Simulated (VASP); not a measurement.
# ZrSe3 (P2_1/m) in VASP: single point with PBEsol

Aim: the single point of ZrSe3 with PBEsol.

Program: VASP 6.6.1. These are calculated values, not measurements. Logs are shortened: lines on timing, memory, paths and dates and some standing lists are left out, and cuts for length are marked.

## (1) The cell of the first run

It takes space group P2_1/m (No. 11, monoclinic). The conventional cell has a = 5.339 Å, b = 3.713 Å, c = 9.485 Å, α = 90.00°, β = 96.99°, γ = 90.00°. Zr (site symmetry m) has 8 Se at 2.72 to 2.84 Å and 2 Zr at 3.71 Å within 3.8 Å. Within 3.9 Å of Se (site symmetry m) lie 4 Zr at 2.73 to 2.84 Å and 12 Se at 3.41 to 3.81 Å. Within 3.2 Å of Se (site symmetry m) lie 2 Se at 2.39 to 2.95 Å and 2 Zr at 2.72 Å. Within 3.2 Å of Se (site symmetry m) lie 2 Se at 2.39 to 2.95 Å and 2 Zr at 2.73 Å.

## (2) Single point, PBEsol

File INCAR:

```
SYSTEM = ZrSe3
  PREC = Accurate
  ENCUT = 520
  EDIFF = 1E-6
  ISMEAR = 0
  SIGMA = 0.1
  LREAL = .FALSE.
  LASPH = .TRUE.
  NELM = 100
  ALGO = Normal
  ISIF = 2
  LWAVE = .FALSE.
  LCHARG = .FALSE.
  GGA = PS
  NBANDS = 40
```

File KPOINTS:

```
regular mesh
0
G
  8 10 4
  0 0 0
```

File POSCAR:

```
ZrSe3
1.0
    5.3386563987      0.0000000000      0.0169064937
    0.0000000000      3.7133682235      0.0000000000
   -1.1841267257      0.0000000000      9.4104950045
Zr Se
2 6
Direct
    0.2840834219      0.2500000000      0.6576522709
    0.7159165781      0.7500000000      0.3423477291
    0.7622239100      0.2500000000      0.5550861246
    0.2377760900      0.7500000000      0.4449138754
    0.4533807823      0.2500000000      0.1745293629
    0.5466192177      0.7500000000      0.8254706371
    0.8994067501      0.2500000000      0.1703540511
    0.1005932499      0.7500000000      0.8296459489
```

Potentials or basis: VASP PAW PBE potentials, release 64 (Zr_sv, Se).

Started as:

```console
> cat potpaw_PBE.64/Zr_sv/POTCAR potpaw_PBE.64/Se/POTCAR > POTCAR
> mpirun -np 1 vasp_std > vasp.out
```

OUTCAR:

```text
SYSTEM = ZrSe3
   PREC = Accurate
   ENCUT = 520
   EDIFF = 1E-6
   ISMEAR = 0
   LREAL = .FALSE.
   LASPH = .TRUE.
   NELM = 100
   ISIF = 2
   GGA = PS

 ion  position               nearest neighbor table
   1  0.284  0.250  0.658-   6 2.72   6 2.72   8 2.73   8 2.73   4 2.73   4 2.73   3 2.84   3 2.84

   2  0.716  0.750  0.342-   5 2.72   5 2.72   7 2.73   7 2.73   3 2.73   3 2.73   4 2.84   4 2.84

   3  0.762  0.250  0.555-   2 2.73   2 2.73   1 2.84   1 2.84
   4  0.238  0.750  0.445-   1 2.73   1 2.73   2 2.84   2 2.84
   5  0.453  0.250  0.175-   7 2.39   2 2.72   2 2.72
   6  0.547  0.750  0.825-   8 2.39   1 2.72   1 2.72
   7  0.899  0.250  0.170-   5 2.39   2 2.73   2 2.73
   8  0.101  0.750  0.830-   6 2.39   1 2.73   1 2.73

  LATTYP: Found a simple monoclinic cell.
 ALAT       =     5.3386831684
 B/A-ratio  =     0.6955588310
 C/A-ratio  =     1.7765995315
 COS(beta)  =    -0.1217033193

  Lattice vectors:

 A1 = (   5.3386563987,   0.0000000000,   0.0169064937)
 A2 = (   0.0000000000,   3.7133682235,   0.0000000000)
 A3 = (  -1.1841267257,   0.0000000000,   9.4104950045)

Analysis of symmetry for initial positions (statically):
=====================================================================
 Subroutine PRICEL returns:
 Original cell was already a primitive cell.

 Routine SETGRP: Setting up the symmetry group for a
 simple monoclinic supercell.

 Subroutine GETGRP returns: Found  4 space group operations
 (whereof  2 operations were pure point group operations)
 out of a pool of  4 trial point group operations.

The static configuration has the point symmetry S_2 .
 The point group associated with its full space group is C_2h.

Analysis of symmetry for dynamics (positions and initial velocities):
=====================================================================
 Subroutine PRICEL returns:
 Original cell was already a primitive cell.

 Routine SETGRP: Setting up the symmetry group for a
 simple monoclinic supercell.

 Subroutine GETGRP returns: Found  4 space group operations
 (whereof  2 operations were pure point group operations)
 out of a pool of  4 trial point group operations.

The dynamic configuration has the point symmetry S_2 .
 The point group associated with its full space group is C_2h.

 Subroutine INISYM returns: Found  4 space group operations
 (whereof  2 operations are pure point group operations),
 and found     1 'primitive' translations

----------------------------------------------------------------------------------------

                                     Primitive cell

  volume of cell :     186.6317

  direct lattice vectors                    reciprocal lattice vectors
     5.338656399  0.000000000  0.016906494     0.187238437  0.000000000  0.023560295
     0.000000000  3.713368223  0.000000000     0.000000000  0.269297290  0.000000000
    -1.184126726  0.000000000  9.410495004    -0.000336385  0.000000000  0.106222008

  length of vectors
     5.338683168  3.713368223  9.484702016     0.188714916  0.269297290  0.106222541

  position of ions in fractional coordinates (direct lattice)
     0.284083422  0.250000000  0.657652271
     0.715916578  0.750000000  0.342347729
     0.762223910  0.250000000  0.555086125
     0.237776090  0.750000000  0.444913875
     0.453380782  0.250000000  0.174529363
     0.546619218  0.750000000  0.825470637
     0.899406750  0.250000000  0.170354051
     0.100593250  0.750000000  0.829645949

  ion indices of the primitive-cell ions
   primitive index   ion index
                 1           1
                 2           2
                 3           3
                 4           4
                 5           5
                 6           6
                 7           7
                 8           8

----------------------------------------------------------------------------------------

 KPOINTS: regular mesh

Automatic generation of k-mesh.
 Grid dimensions read from file:
 generate k-points for:    8   10    4

 Generating k-lattice:

  Cartesian coordinates                     Fractional coordinates (reciprocal lattice)
     0.023404805  0.000000000  0.002945037     0.125000000  0.000000000  0.000000000
     0.000000000  0.026929729  0.000000000     0.000000000  0.100000000  0.000000000
    -0.000084096  0.000000000  0.026555502     0.000000000  0.000000000  0.250000000

  Length of vectors
     0.023589365  0.026929729  0.026555635

  Shift w.r.t. Gamma in fractional coordinates (k-lattice)
     0.000000000  0.000000000  0.000000000

 Subroutine IBZKPT returns following result:
 ===========================================

 Found    108 irreducible k-points:

 Following reciprocal coordinates:
            Coordinates               Weight
  0.000000  0.000000  0.000000      1.000000
  0.125000  0.000000  0.000000      2.000000
  0.250000  0.000000  0.000000      2.000000
  0.375000  0.000000  0.000000      2.000000
  0.500000  0.000000  0.000000      1.000000
  0.000000  0.100000  0.000000      2.000000
[... 16 lines left out ...]
  0.250000  0.400000  0.000000      4.000000
  0.375000  0.400000  0.000000      4.000000
 [... further k-points ...]
   k-points           NKPTS =    108   k-points in BZ     NKDIM =    108   number of bands    NBANDS=     40
   number of dos      NEDOS =    301   number of ions     NIONS =      8
   total plane-waves  NPLWV =  80640
   dimension x,y,z NGX =    40 NGY =   28 NGZ =   72
   dimension x,y,z NGXF=    80 NGYF=   56 NGZF=  144
   ions per type =               2   6
   NGX,Y,Z   is equivalent  to a cutoff of  12.46, 12.54, 12.62 a.u.
   NGXF,Y,Z  is equivalent  to a cutoff of  24.91, 25.07, 25.24 a.u.
 SYSTEM =  ZrSe3
   PREC   = accura    normal or accurate (medium, high low for compatibility)
   ISTART =      0    job   : 0-new  1-cont  2-samecut
   ICHARG =      2    charge: 1-file 2-atom 10-const
   ISPIN  =      1    spin polarized calculation?
   LNONCOLLINEAR =      F non collinear calculations
   LSORBIT =      F    spin-orbit coupling
   LASPH  =      T    aspherical Exc in radial PAW
   ENCUT  =  520.0 eV  38.22 Ry    6.18 a.u.   9.93  6.90 17.64*2*pi/ulx,y,z
   NELM   =    100;   NELMIN=  2; NELMDL= -5     # of ELM steps
   EDIFF  = 0.1E-05   stopping-criterion for ELM
   LREAL  =      F    real-space projection
   EDIFFG = 0.1E-04   stopping-criterion for IOM
   NSW    =      0    number of steps for IOM
   IBRION =     -1    ionic relax: 0-MD 1-quasi-New 2-CG
   NFREE  =      0    steps in history (QN), initial steepest desc. (CG)
   ISIF   =      2    stress and relaxation
   ISYM   =      2    0-nonsym 1-usesym 2-fastsym
   POTIM  = 0.5000    time-step for ionic-motion
   TEBEG  =    0.0;   TEEND  =   0.0 temperature during run
   PSTRESS=    0.0 pullay stress
   NELECT =      60.0000    total number of electrons
   NUPDOWN=      -1.0000    fix difference up-down
   EMIN   =  10.00;   EMAX   =-10.00  energy-range for DOS
   EFERMI =   0.00;   METHOD = LEGACY
   ISMEAR =     0;   SIGMA  =   0.10  broadening in eV -4-tet -1-fermi 0-gaus
   EFERMI_NEDOS =   21; number of points for ismear=-14 and -15
   IALGO  =     38    algorithm
   IMIX   =      4    mixing-type and parameters
     AMIX     =   0.40;   BMIX     =  1.00
     AMIX_MAG =   1.60;   BMIX_MAG =  1.00
  volume/ion in A,a.u.               =      23.33       157.43
  Fermi-wavevector in a.u.,A,eV,Ry     =   1.121493  2.119315 17.112695  1.257748
  Thomas-Fermi vector in A             =   2.258147
   LORBIT       =      0    0 simple, 1 ext, 2 COOP (PROOUT), +10 PAW based schemes
   GGA     = PS    functional components
   LHFCALC =     F    Hartree Fock is set to
   AEXX    =    0.0000 exact exchange contribution
   IVDW    =     0    specifies the selected vdW correction
   LEPSILON=     F    determine dielectric tensor
   LRPA    =     F    only Hartree local field effects (RPA)
 non-spin polarized calculation
 Gauss-broadening in eV      SIGMA  =   0.10
  energy-cutoff  :      520.00
  volume of cell :      186.63
 maximum number of plane-waves:      5056
   NGX = 19   NGY = 13   NGZ = 35

 number of electron      59.9999992 magnetization

 Free energy of the ion-electron system (eV)
  ---------------------------------------------------
  ext. energy  EPLUGINS =         0.00000000
  ---------------------------------------------------
  free energy    TOTEN  =       -49.99001034 eV

  energy without entropy =      -49.98396779  energy(sigma->0) =      -49.98698907

 E-fermi :   4.8966     XC(G=0): -10.0350

 val. band max:        4.8939660237   @ k =  -0.1250   0.0000   0.2500
 cond. band min:       4.9029474619   @ k =   0.0000   0.0000   0.2500
 fundamental gap:      0.0089814382
 Fermi energy:         4.8965517930

 k-point     1 :       0.0000    0.0000    0.0000
  band No.  band energies     occupation
      1     -44.0956      2.00000
      2     -44.0938      2.00000
      3     -22.2704      2.00000
      4     -22.2398      2.00000
      5     -22.1591      2.00000
      6     -22.1526      2.00000
[... 32 lines left out ...]
     39       8.4704      0.00000
     40       9.0665      0.00000

 k-point     2 :       0.1250    0.0000    0.0000
  band No.  band energies     occupation
      1     -44.0955      2.00000
      2     -44.0938      2.00000
      3     -22.2694      2.00000
      4     -22.2412      2.00000
      5     -22.1588      2.00000
      6     -22.1528      2.00000
[... 32 lines left out ...]
     39       8.3963      0.00000
     40       9.2043      0.00000

 k-point     3 :       0.2500    0.0000    0.0000
  band No.  band energies     occupation
      1     -44.0953      2.00000
      2     -44.0940      2.00000
      3     -22.2666      2.00000
      4     -22.2450      2.00000
      5     -22.1580      2.00000
      6     -22.1535      2.00000
[... 853 lines left out ...]
  band No.  band energies     occupation
      1     -44.0869      2.00000
      2     -44.0865      2.00000
      3     -22.3210      2.00000
      4     -22.3187      2.00000
      5     -22.2219      2.00000
      6     -22.2140      2.00000
[... 32 lines left out ...]
     39       8.7954      0.00000
     40       9.0371      0.00000

 k-point    24 :       0.3750    0.4000    0.0000
  band No.  band energies     occupation
      1     -44.0867      2.00000
      2     -44.0865      2.00000
      3     -22.3202      2.00000
      4     -22.3190      2.00000
      5     -22.2204      2.00000
      6     -22.2160      2.00000
[... 32 lines left out ...]
     39       8.7109      0.00000
     40       8.9673      0.00000

 [... further k-points ...]

------------------------ aborting loop because EDIFF is reached ----------------------------------------

  FORCE on cell =-STRESS in cart. coord.  units (eV):
  Direction    XX          YY          ZZ          XY          YZ          ZX
  --------------------------------------------------------------------------------------
  -------------------------------------------------------------------------------------
  Total        0.3159851      0.1938511      0.1857832      0.0000000      0.0000000     -0.0031137
  in kB        2.7126370      1.6641539      1.5948932      0.0000000      0.0000000     -0.0267303
  external PRESSURE =       1.9905614 kB  Pullay stress =       0.0000000 kB

 VOLUME and BASIS-vectors are now :
 -----------------------------------------------------------------------------
  energy-cutoff  :      520.00
  volume of cell :      186.63
      direct lattice vectors                 reciprocal lattice vectors
     5.338656399  0.000000000  0.016906494     0.187238437  0.000000000  0.023560295
     0.000000000  3.713368223  0.000000000     0.000000000  0.269297290  0.000000000
    -1.184126726  0.000000000  9.410495004    -0.000336385  0.000000000  0.106222008

 POSITION                                       TOTAL-FORCE (eV/Angst)
 -----------------------------------------------------------------------------------
      0.73788      0.92834      6.19364        -0.000371     -0.000000     -0.004011
      3.41665      2.78503      3.23377         0.000371      0.000000      0.004011
      3.41196      0.92834      5.23652         0.000184     -0.000000      0.012579
      0.74257      2.78503      4.19088        -0.000184      0.000000     -0.012579
      2.21378      0.92834      1.65007        -0.048542     -0.000000     -0.014811
      1.94075      2.78503      7.77733         0.048542     -0.000000      0.014811
      4.59990      0.92834      1.61832         0.049341     -0.000000     -0.014578
     -0.44537      2.78503      7.80908        -0.049341     -0.000000      0.014578
 -----------------------------------------------------------------------------------
    total drift:                                0.000000      0.000000      0.000000

  FREE ENERGIE OF THE ION-ELECTRON SYSTEM (eV)
  ---------------------------------------------------
  free  energy   TOTEN  =       -49.9900103426 eV

  energy  without entropy=      -49.9839677882  energy(sigma->0) =      -49.98698907
```

Wall time 8.3 min (1 thread of AMD EPYC 9R14 (Zen 4), shared host); peak memory 0.67 GiB.

Results:

```yaml
Free_energy: -49.9900 eV
Pressure: 0.2 GPa
Largest_force: 0.051 eV/Å
Band_gap_on_the_k_mesh: zero (bands 30 and 31 overlap by 0.04 eV)
```

Forces on the atoms (eV/Å):
```
Zr   0.000  0.000 -0.004
Zr   0.000  0.000  0.004
Se   0.000  0.000  0.013
Se   0.000  0.000 -0.013
Se  -0.049  0.000 -0.015
Se   0.049  0.000  0.015
Se   0.049  0.000 -0.015
Se  -0.049  0.000  0.015
```

Caveat: the PAW data sets were made with another functional, which shifts forces and pressure a little; this functional lacks dispersion, which binds the layers, so the pressure and a relaxed spacing across them are unreliable.
